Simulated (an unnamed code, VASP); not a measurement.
## One calculation of Rh, two programs

File INCAR:

```
PREC = Accurate
ENCUT = 520
EDIFF = 1E-6
ISMEAR = 0
SIGMA = 0.1
LREAL = False
LASPH = True
NELM = 60
ALGO = Fast
ISIF = 2
LWAVE = False
LCHARG = True
GGA = PE
LELF = True
LVHAR = True
NBANDS = 22
```

The input KPOINTS:

```
Automatic mesh
0
Gamma
  15 15 8
```

POSCAR

```
Rh
1.0
    2.7309790422      0.0000000000      0.0000000000
   -1.3654895211      2.3650972278      0.0000000000
    0.0000000000      0.0000000000      4.4284890000
Rh
2
Direct
    0.7459445947      0.4918891795      0.7500000000
    0.3333333300      0.6666666700      0.2500000000
```

Input for the unnamed code:

```yaml
crystal:
  lattice:
    - [2.7309790422, 0.0, 0.0]
    - [-1.3654895211, 2.3650972278, 0.0]
    - [0.0, 0.0, 4.428489]
  atoms:
    - { symbol: Rh, position: [0.7459445947, 0.4918891795, 0.75] }
    - { symbol: Rh, position: [0.33333333, 0.66666667, 0.25] }
basis:
  ecutwfc: 420
kpoints:
  mp_grid: { grid: [15, 15, 8] }
hamiltonian:
  xc: pbe
scf:
  occupations: { method: gaussian, width: 0.1 }
output:
  forces: true
  stress: true
  eigenvalues: true
  populations: true
```

Change from the starting cell: one atom moved.

Alike in both runs: task single point; functional PBE; k mesh 15 × 15 × 8; occupations gaussian, width 0.1 eV; no spin polarisation.

```csv
,VASP,unnamed code
version,VASP 6.6.1,unnamed code
potentials or method,"VASP PAW PBE potentials, release 64 (Rh_pv)","scalar-relativistic, plane waves, PAW"
plane-wave cutoff (eV),520,420
valence electrons in the cell,30,34
```

VASP gave:

- gap on the k mesh at the Fermi level (eV): none
- pressure (GPa): -0.4
- traceless stress, the component that is largest in VASP (GPa): 5.30
- rms of the force components (eV/Å): 0.529

**Question.** Estimate the unnamed code's values.

**Answer.** gap on the k mesh at the Fermi level (eV): none; pressure (GPa): -0.5; traceless stress, the component that is largest in VASP (GPa): 5.34; rms of the force components (eV/Å): 0.527.

Atom by atom the forces differ by 0.002 eV/Å (rms over components). A gap of «none» marks a metal or a gap that the smearing closes. VASP's potentials hold 30 valence electrons a cell and the unnamed code's 34, so a difference there can come from the potentials and not from the codes.
